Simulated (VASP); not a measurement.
# PbS (I4/mmm) in VASP: G0W0 quasiparticle levels with PBE

Aim: the G0W0 quasiparticle levels of PbS with PBE.

Program: VASP 6.6.1. These are calculated values, not measurements. Logs are shortened: lines on timing, memory, paths and dates and some standing lists are left out, and cuts for length are marked.

## 1. The cell of the first run

Symmetry: I4/mmm, No. 139, tetragonal system. Conventional cell: a = 4.394 Å, b = 4.394 Å, c = 5.915 Å, α = 90.00°, β = 90.00°, γ = 90.00°. Pb (site symmetry 4/mmm) has 6 S at 2.96 to 3.11 Å within 3.9 Å. Within 3.9 Å of S (site symmetry 4/mmm) lie 6 Pb at 2.96 to 3.11 Å.

## 2. G0W0 quasiparticle levels, PBE

POSCAR

```
PbS
1.0
    0.0000000000      3.1067219832      2.9575150055
    3.1067219832      0.0000000000      2.9575150055
    3.1067219832      3.1067219832      0.0000000000
Pb S
1 1
Direct
    0.0000000000      0.0000000000      0.0000000000
    0.5000000000      0.5000000000      0.5000000000
```

INCAR.step1

```
SYSTEM = PbS
ALGO     = Normal         ! electronic algorithm
EDIFF    = 1E-8           ! SCF threshold, eV
ENCUT    = 500            ! plane-wave cutoff, eV
GGA      = PE             ! functional
ISMEAR   = 0              ! smearing method
LASPH    = .True.         ! aspherical terms in the spheres
LCHARG   = .False.        ! write CHGCAR
LREAL    = .False.        ! projectors in reciprocal space
LWAVE    = .True.         ! write WAVECAR
NELM     = 80             ! most SCF steps
PREC     = Accurate       ! precision mode
SIGMA    = 0.01           ! smearing width, eV
```

INCAR.step2

```
SYSTEM = PbS
ALGO     = Exact          ! electronic algorithm
EDIFF    = 1E-8           ! SCF threshold, eV
ENCUT    = 500            ! plane-wave cutoff, eV
GGA      = PE             ! functional
ISMEAR   = 0              ! smearing method
ISTART   = 1            
LASPH    = .True.         ! aspherical terms in the spheres
LCHARG   = .False.        ! write CHGCAR
LOPTICS  = .True.         ! frequency-dependent dielectric function
LREAL    = .False.        ! projectors in reciprocal space
LWAVE    = .True.         ! write WAVECAR
NBANDS   = 249            ! bands
NELM     = 1              ! most SCF steps
PREC     = Accurate       ! precision mode
SIGMA    = 0.01           ! smearing width, eV
```

INCAR.step3

```
SYSTEM = PbS
ALGO     = EVGW0          ! electronic algorithm
EDIFF    = 1E-8           ! SCF threshold, eV
ENCUT    = 500            ! plane-wave cutoff, eV
ENCUTGW  = 150.0          ! cutoff of the response function
GGA      = PE             ! functional
ISMEAR   = 0              ! smearing method
ISTART   = 1            
LASPH    = .True.         ! aspherical terms in the spheres
LCHARG   = .False.        ! write CHGCAR
LREAL    = .False.        ! projectors in reciprocal space
LWAVE    = .False.        ! write WAVECAR
NBANDS   = 249            ! bands
NBANDSGW = 19           
NELMGW   = 1            
NOMEGA   = 96             ! frequency points
OMEGAMAX = 20           
PREC     = Accurate       ! precision mode
PRECFOCK = Fast         
SIGMA    = 0.01           ! smearing width, eV
```

KPOINTS

```
k-points
0
Gamma
  4 4 4
  0 0 0
```

Potentials or basis: VASP PAW PBE potentials, release 64 (Pb_d_GW, S_GW).

Command:

```bash
$ cat potpaw_PBE.64/Pb_d_GW/POTCAR potpaw_PBE.64/S_GW/POTCAR > POTCAR
$ cp INCAR.step1 INCAR
$ mpirun -np 1 vasp_std > vasp.out
$ cp INCAR.step2 INCAR
$ mpirun -np 1 vasp_std > vasp.out
$ cp INCAR.step3 INCAR
$ mpirun -np 1 vasp_std > vasp.out
```

OUTCAR:

```text
SYSTEM = PbS
   EDIFF = 1E-8
   ENCUT = 500
   ENCUTGW = 150.0
   GGA = PE
   ISMEAR = 0
   ISTART = 1
   LASPH = .True.
   LREAL = .False.
   NELMGW = 1
   PREC = Accurate
   PRECFOCK = Fast

 ion  position               nearest neighbor table
   1  0.000  0.000  0.000-
   2  0.500  0.500  0.500-

  LATTYP: Found a body centered tetragonal cell.
 ALAT       =     4.3935683632
 C/A-ratio  =     1.3462929269

  Lattice vectors:

 A1 = (   0.0000000000,  -3.1067219832,  -2.9575150055)
 A2 = (   0.0000000000,   3.1067219832,  -2.9575150055)
 A3 = (   3.1067219832,   0.0000000000,   2.9575150055)

Analysis of symmetry for initial positions (statically):
=====================================================================
 Subroutine PRICEL returns:
 Original cell was already a primitive cell.

 Routine SETGRP: Setting up the symmetry group for a
 body centered tetragonal supercell.

 Subroutine GETGRP returns: Found 16 space group operations
 (whereof 16 operations were pure point group operations)
 out of a pool of 16 trial point group operations.

The static configuration has the point symmetry D_4h.

Analysis of symmetry for dynamics (positions and initial velocities):
=====================================================================
 Subroutine PRICEL returns:
 Original cell was already a primitive cell.

 Routine SETGRP: Setting up the symmetry group for a
 body centered tetragonal supercell.

 Subroutine GETGRP returns: Found 16 space group operations
 (whereof 16 operations were pure point group operations)
 out of a pool of 16 trial point group operations.

The dynamic configuration has the point symmetry D_4h.

 Subroutine INISYM returns: Found 16 space group operations
 (whereof 16 operations are pure point group operations),
 and found     1 'primitive' translations

----------------------------------------------------------------------------------------

                                     Primitive cell

  volume of cell :      57.0902

  direct lattice vectors                    reciprocal lattice vectors
     0.000000000  3.106721983  2.957515005    -0.160941340  0.160941340  0.169060850
     3.106721983  0.000000000  2.957515005     0.160941340 -0.160941340  0.169060850
     3.106721983  3.106721983  0.000000000     0.160941340  0.160941340 -0.169060850

  length of vectors
     4.289360849  4.289360849  4.393568363     0.283523898  0.283523898  0.283523898

  position of ions in fractional coordinates (direct lattice)
     0.000000000  0.000000000  0.000000000
     0.500000000  0.500000000  0.500000000

  ion indices of the primitive-cell ions
   primitive index   ion index
                 1           1
                 2           2

----------------------------------------------------------------------------------------

 KPOINTS: k-points

Automatic generation of k-mesh.
 Grid dimensions read from file:
 generate k-points for:    4    4    4

 Generating k-lattice:

  Cartesian coordinates                     Fractional coordinates (reciprocal lattice)
    -0.040235335  0.040235335  0.042265212     0.250000000  0.000000000  0.000000000
     0.040235335 -0.040235335  0.042265212     0.000000000  0.250000000  0.000000000
     0.040235335  0.040235335 -0.042265212     0.000000000  0.000000000  0.250000000

  Length of vectors
     0.070880975  0.070880975  0.070880975

  Shift w.r.t. Gamma in fractional coordinates (k-lattice)
     0.000000000  0.000000000  0.000000000

 Subroutine IBZKPT returns following result:
 ===========================================

 Found     13 irreducible k-points:

 Following reciprocal coordinates:
            Coordinates               Weight
  0.000000  0.000000  0.000000      1.000000
  0.250000  0.000000  0.000000      8.000000
  0.500000  0.000000  0.000000      4.000000
  0.250000  0.250000  0.000000      2.000000
  0.500000  0.250000  0.000000      8.000000
 -0.250000  0.250000  0.000000      4.000000
  0.500000  0.500000  0.000000      1.000000
  0.250000  0.000000  0.250000      4.000000
  0.500000  0.000000  0.250000     16.000000
 -0.250000  0.000000  0.250000      8.000000
 -0.250000  0.500000  0.250000      4.000000
  0.500000  0.000000  0.500000      2.000000
 -0.250000  0.250000  0.500000      2.000000
   k-points           NKPTS =     13   k-points in BZ     NKDIM =     64   number of bands    NBANDS=    249
   number of dos      NEDOS =    301   number of ions     NIONS =      2
   total plane-waves  NPLWV =  32768
   dimension x,y,z NGX =    32 NGY =   32 NGZ =   32
   dimension x,y,z NGXF=    64 NGYF=   64 NGZF=   64
   ions per type =               1   1
   NGX,Y,Z   is equivalent  to a cutoff of  12.40, 12.40, 12.11 a.u.
   NGXF,Y,Z  is equivalent  to a cutoff of  24.80, 24.80, 24.22 a.u.
 SYSTEM =  PbS
   PREC   = accura    normal or accurate (medium, high low for compatibility)
   ISTART =      1    job   : 0-new  1-cont  2-samecut
   ICHARG =      0    charge: 1-file 2-atom 10-const
   ISPIN  =      1    spin polarized calculation?
   LNONCOLLINEAR =      F non collinear calculations
   LSORBIT =      F    spin-orbit coupling
   LASPH  =      T    aspherical Exc in radial PAW
   ENCUT  =  500.0 eV  36.75 Ry    6.06 a.u.   7.82  7.82  8.01*2*pi/ulx,y,z
   NELM   =     60;   NELMIN=  2; NELMDL=  0     # of ELM steps
   EDIFF  = 0.1E-07   stopping-criterion for ELM
   LREAL  =      F    real-space projection
   EDIFFG = 0.1E-06   stopping-criterion for IOM
   NSW    =      0    number of steps for IOM
   IBRION =     -1    ionic relax: 0-MD 1-quasi-New 2-CG
   NFREE  =      0    steps in history (QN), initial steepest desc. (CG)
   ISIF   =      0    stress and relaxation
   ISYM   =      3    0-nonsym 1-usesym 2-fastsym
   POTIM  = 0.5000    time-step for ionic-motion
   TEBEG  =    0.0;   TEEND  =   0.0 temperature during run
   PSTRESS=    0.0 pullay stress
   NELECT =      22.0000    total number of electrons
   NUPDOWN=      -1.0000    fix difference up-down
   EMIN   =  10.00;   EMAX   =-10.00  energy-range for DOS
   EFERMI =   0.00;   METHOD = LEGACY
   ISMEAR =     0;   SIGMA  =   0.01  broadening in eV -4-tet -1-fermi 0-gaus
   EFERMI_NEDOS =   21; number of points for ismear=-14 and -15
   IALGO  =     38    algorithm
   IMIX   =      4    mixing-type and parameters
     AMIX     =   0.40;   BMIX     =  1.00
     AMIX_MAG =   1.60;   BMIX_MAG =  1.00
  volume/ion in A,a.u.               =      28.55       192.63
  Fermi-wavevector in a.u.,A,eV,Ry     =   1.191320  2.251269 19.309982  1.419244
  Thomas-Fermi vector in A             =   2.327384
   LORBIT       =      0    0 simple, 1 ext, 2 COOP (PROOUT), +10 PAW based schemes
   GGA     = PE    functional components
   LHFCALC =     T    Hartree Fock is set to
   PRECFOCK=fast      Normal, Fast or Accurate (Low or Medium for compatibility)
   ENCUT4O =  -1.0   cutoff for four orbital integrals eV
   NKREDX  =     1    reduce k-point grid by
   NKREDY  =     1    reduce k-point grid by
   NKREDZ  =     1    reduce k-point grid by
   AEXX    =    1.0000 exact exchange contribution
   HFSCREEN=    0.0000 screening length (either q_TF or 0.3 A-1)
   HFSCREENC=   0.0000 screening length for correlation (either q_TF or 0.3 A-1)
   ENCUTFOCK=  -1.0 apply spherical cutoff to Coloumb kernel
   IVDW    =     0    specifies the selected vdW correction
   LEPSILON=     F    determine dielectric tensor
   LRPA    =     F    only Hartree local field effects (RPA)
   LRPAFORCE           =     F    calculate RPA forces
   ENCUTGW             = 150.0    cutoff for response function in eV
   ENCUTGWSOFT         = 120.0    soft cutoff for Coulomb kernel in GW response function in eV
   ENCUTLF             =  -1.0    cutoff for local field effects
   NELMGW              =     1    number of iterations in solving QP/BSE equation
   NELMHF              =     1    number of iterations in the inner HF iteration
   NKREDLFX            =     1    NKREDLFY  =   1   NKREDLFZ  =   1
 non-spin polarized calculation
 Gauss-broadening in eV      SIGMA  =   0.01
  energy-cutoff  :      500.00
  volume of cell :       57.09
 maximum number of plane-waves:      1468
  NGX = 18; NGY = 18; NGZ = 18
   NGX = 15   NGY = 15   NGZ = 17
 maximum number of plane-waves:       257
 NGX is ok and might be reduce to    18

 QP shifts <psi_nk| G(iteration)W_0 |psi_nk>: iteration 1
 for sc-GW calculations column KS-energies equals QP-energies in previous step
 and V_xc(KS)=  KS-energies - (<T + V_ion + V_H > + <T+V_H+V_ion>^1  + <V_x>^1)

 k-point   1 :       0.0000    0.0000    0.0000
  band No.  KS-energies  QP-energies   sigma(KS)   V_xc(KS)     V^pw_x(r,r')   Z            occupation Imag(sigma)

      1    -136.5365    -159.1877     -28.1060       5.4457     -36.1642       0.6751       2.0000       0.5452
      2     -13.8475     -20.9230     -20.2573      -9.8366     -25.2377       0.6790       2.0000       0.1989
      3     -13.8358     -20.9511     -20.2810      -9.8632     -25.3118       0.6830       2.0000       0.2202
      4     -13.8310     -20.9158     -20.2395      -9.8404     -25.2369       0.6813       2.0000       0.2071
      5     -13.8310     -20.9158     -20.2395      -9.8404     -25.2369       0.6813       2.0000       0.2071
      6     -13.8055     -20.9319     -20.2788      -9.8835     -25.3441       0.6855       2.0000       0.2358
[... 11 lines left out ...]
     18      11.1341      10.6380      -9.2801      -8.6083      -4.1403       0.7384       0.0000      -0.2499
     19      11.6067      11.2850      -9.9562      -9.5176      -4.7700       0.7334       0.0000      -0.2677

 k-point   2 :       0.2500    0.0000    0.0000
  band No.  KS-energies  QP-energies   sigma(KS)   V_xc(KS)     V^pw_x(r,r')   Z            occupation Imag(sigma)

      1    -136.5365    -159.3292     -28.1061       5.4459     -36.1641       0.6793       2.0000       0.5448
      2     -13.8439     -20.9465     -20.2602      -9.8487     -25.2689       0.6822       2.0000       0.2174
      3     -13.8439     -20.9465     -20.2602      -9.8487     -25.2689       0.6822       2.0000       0.2174
      4     -13.8260     -20.9226     -20.2474      -9.8482     -25.2579       0.6824       2.0000       0.2171
      5     -13.8134     -20.9357     -20.2760      -9.8499     -25.2745       0.6831       2.0000       0.2078
      6     -13.8084     -20.9513     -20.2807      -9.8770     -25.3348       0.6866       2.0000       0.2403
[... 11 lines left out ...]
     18      13.8933      13.4672      -9.4362      -8.8935      -3.7352       0.7852       0.0000      -0.6554
     19      14.2248      13.9631     -10.3364      -9.9992      -4.4474       0.7760       0.0000      -0.6953
[... 211 lines left out ...]
      1    -136.5366    -159.1852     -28.1061       5.4453     -36.1640       0.6750       2.0000       0.5443
      2     -13.9192     -20.7094     -19.9792      -9.9201     -25.2203       0.6750       2.0000       0.2919
      3     -13.8471     -20.8886     -20.2061      -9.8329     -25.2102       0.6788       2.0000       0.2080
      4     -13.8146     -20.9914     -20.3093      -9.8476     -25.2840       0.6860       2.0000       0.2001
      5     -13.7965     -20.9574     -20.3058      -9.8816     -25.3580       0.6870       2.0000       0.2337
      6     -13.7820     -20.9857     -20.3144      -9.8546     -25.3020       0.6887       2.0000       0.2080
[... 11 lines left out ...]
     18      14.9734      14.6420      -9.9932      -9.5931      -4.2168       0.8282       0.0000      -0.7536
     19      15.2566      15.3618     -10.4170     -10.5595      -4.1637       0.7382       0.0000      -0.5754

 k-point  13 :      -0.2500    0.2500    0.5000
  band No.  KS-energies  QP-energies   sigma(KS)   V_xc(KS)     V^pw_x(r,r')   Z            occupation Imag(sigma)

      1    -136.5366    -159.1263     -28.1061       5.4450     -36.1641       0.6733       2.0000       0.5444
      2     -13.8864     -20.7727     -20.0969      -9.8955     -25.2552       0.6750       2.0000       0.2638
      3     -13.8152     -20.9420     -20.2756      -9.8449     -25.2645       0.6833       2.0000       0.2049
      4     -13.8152     -20.9420     -20.2756      -9.8449     -25.2645       0.6833       2.0000       0.2049
      5     -13.8152     -20.9420     -20.2756      -9.8449     -25.2645       0.6833       2.0000       0.2049
      6     -13.8095     -20.9466     -20.2796      -9.8859     -25.3558       0.6867       2.0000       0.2610
[... 11 lines left out ...]
     18      14.7575      14.8408     -10.0174     -10.1312      -3.9767       0.7324       0.0000      -0.4935
     19      14.7957      14.6794     -10.6289     -10.4890      -4.7063       0.8313       0.0000      -0.6516
```

Wall time 16 min (1 thread of Intel Xeon Platinum 8488C (Sapphire Rapids), shared host); peak memory 0.87 GiB.

What came out:

```yaml
Quasiparticle_gap: 0.92 eV
Least_direct_quasiparticle_gap: 0.92 eV
Band_gap_of_the_starting_levels_on_the_mesh: 0.59 eV
Least_direct_gap_of_the_starting_levels_on_the_mesh: 0.59 eV
```

Caveat: the k points lie up to 0.45 Å⁻¹ apart; bands, screening cutoff and mesh are small and nothing is extrapolated, so the quasiparticle values aren't converged; spin-orbit coupling is left out, which moves the levels of the heavy elements.
